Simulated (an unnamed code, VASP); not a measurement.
# One calculation of Sn3Ru, two programs

INCAR

```
ALGO     = Normal         # electronic algorithm
EDIFF    = 1E-6           # SCF threshold, eV
EDIFFG   = -0.04          # ionic threshold
ENCUT    = 600            # plane-wave cutoff, eV
GGA      = PE             # functional
IBRION   = 2              # ionic algorithm
ISIF     = 3              # what is computed and relaxed
ISMEAR   = 0              # smearing method
LASPH    = T              # aspherical terms in the spheres
LCHARG   = F              # write CHGCAR
LREAL    = F              # projectors in reciprocal space
LWAVE    = F              # write WAVECAR
NELM     = 80             # most SCF steps
NSW      = 90             # ionic steps
PREC     = Accurate       # precision mode
SIGMA    = 0.1            # smearing width, eV
```

The input KPOINTS:

```
k-points
0
Gamma
  4 4 4
```

File POSCAR:

```
Sn3Ru
1.0
    0.0000000000      4.0218970100      4.0218970100
    4.0218970100      0.0000000000      4.0218970100
    4.0218970100      4.0218970100      0.0000000000
Sn Ru
3 1
Direct
    0.2500000000      0.2500000000      0.2500000000
    0.7500000000      0.7500000000      0.7500000000
    0.5000000000      0.5000000000      0.5000000000
    0.0000000000      0.0000000000      0.0000000000
```

Input for the unnamed code:

```yaml
crystal:
  lattice:
    - [0.0, 4.02189701, 4.02189701]
    - [4.02189701, 0.0, 4.02189701]
    - [4.02189701, 4.02189701, 0.0]
  atoms:
    - { symbol: Sn, position: [0.25, 0.25, 0.25] }
    - { symbol: Sn, position: [0.75, 0.75, 0.75] }
    - { symbol: Sn, position: [0.5, 0.5, 0.5] }
    - { symbol: Ru, position: [0.0, 0.0, 0.0] }
basis:
  ecutwfc: 420
kpoints:
  mp_grid: { grid: [4, 4, 4] }
hamiltonian:
  xc: pbe
scf:
  occupations: { method: gaussian, width: 0.1 }
  lower_state_search: "off"
output:
  forces: true
  stress: true
  eigenvalues: true
relax:
  adjacent_minimum: "off"
  f_tol: 0.04
  max_steps: 70
  cell: { stress_tol: 0.4 }
```

Change from the starting cell: species swapped into the Rb3Cd type (Fm-3m, No. 225).

Alike in both runs: task relaxation of cell and atoms; functional PBE; k mesh 4 × 4 × 4; occupations gaussian, width 0.1 eV; no spin polarisation.

|  | VASP | unnamed code |
| --- | --- | --- |
| version | VASP 6.6.1 | unnamed code |
| potentials or method | VASP PAW PBE potentials, release 64 (Sn_d, Ru_pv), cutoff 600 eV | scalar-relativistic, plane waves, PAW |
| valence electrons in the cell | 56 | 58 |

```csv
,VASP,unnamed code,unnamed code less VASP
"gap on the k mesh at the Fermi level, each at its own relaxed structure (eV)",none,none,-
relaxed volume (Å³/atom),21.83,21.82,-0.003
relaxed cell length with the largest relative difference (Å),4.979,4.979,-0.0002
```

A gap of «none» marks a metal or a gap that the smearing closes. VASP's potentials hold 56 valence electrons a cell and the unnamed code's 58, so a difference there can come from the potentials and not from the codes.

Noted on VASP's run: the volume moved by over 15 %.

Cost of the runs:

- unnamed code: 15 s of wall time on 1 thread of an Arm Neoverse V2, started by `dft run input.yaml --threads 1 --pin off --max-ram 2560MiB --backend cpu --events-out ev --progress --plain --runs-dir out`.

Each run was timed once on a shared host, so it is rough. The unnamed code's time covers its whole relaxation, of 7 steps. The unnamed code was a development build.
